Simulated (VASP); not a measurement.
HfB3N: single point with PBE

The system is HfB3N.

```
CELL_PARAMETERS angstrom
4.06232 0.00000 0.00000
-2.03116 3.51807 0.00000
0.00000 0.00000 8.10639
ATOMIC_POSITIONS crystal
Hf 0.00000 0.00000 0.50000
Hf 0.00000 0.00000 0.00000
B 0.33333 0.66667 0.50000
B 0.66667 0.33333 0.50000
B 0.33333 0.66667 0.71538
B 0.66667 0.33333 0.71538
B 0.66667 0.33333 0.28462
B 0.33333 0.66667 0.28462
N 0.00000 0.00000 0.75111
N 0.00000 0.00000 0.24889
```

The cell was generated, and may not be a known phase.

```
Program                : VASP 6.6.1
Task                   : single point
Functional             : PBE
Potentials or basis    : VASP PAW PBE potentials, release 64 (Hf_pv, B, N)
Cutoff                 : 600 eV
k mesh                 : 4 × 4 × 3
Occupations            : gaussian, width 0.2 eV
Spin                   : no spin polarisation
Dipole correction      : no
Further INCAR settings : ALGO = Normal; EDIFF = 1e-06; NBANDS = 35
```

| Item | Value |
| --- | --- |
| Pressure | -0.7 GPa |
| Largest force | 0.037 eV/Å |
| Band gap on the k mesh | zero (bands 24 and 25 overlap by 1.14 eV) |

Forces on the atoms (eV/Å):
```
Hf   0.000  0.000  0.000
Hf   0.000  0.000  0.000
B    0.000  0.000  0.000
B    0.000  0.000  0.000
B    0.000  0.000 -0.002
B    0.000  0.000 -0.002
B    0.000  0.000  0.002
B    0.000  0.000  0.002
N    0.000  0.000  0.037
N    0.000  0.000 -0.037
```

Stress tensor (GPa, compression positive):
```
-0.42  0.00  0.00
 0.00 -0.42  0.00
 0.00  0.00 -1.15
```

Levels at points of the mesh, in eV from the Fermi level:
```csv
k point,band 21,band 22,band 23,band 24,band 25,band 26,band 27,band 28
"(0.00, 0.00, 0.00)",-3.38,-1.47,-1.47,-1.09,-0.76,-0.23,-0.23,1.39
"(0.50, 0.00, 0.00)",-1.76,-0.81,-0.12,0.38,0.44,0.63,0.66,2.24
```

Run time: 82 s on 1 thread of Intel(R) Xeon(R) Processor (Emerald Rapids), on a shared host, peak memory 0.26 GiB.

Caveat: the k points lie up to 0.45 Å⁻¹ apart, too coarse for converged energies and pressures of a metal; spin-orbit coupling is left out, which moves the levels of the heavy elements.
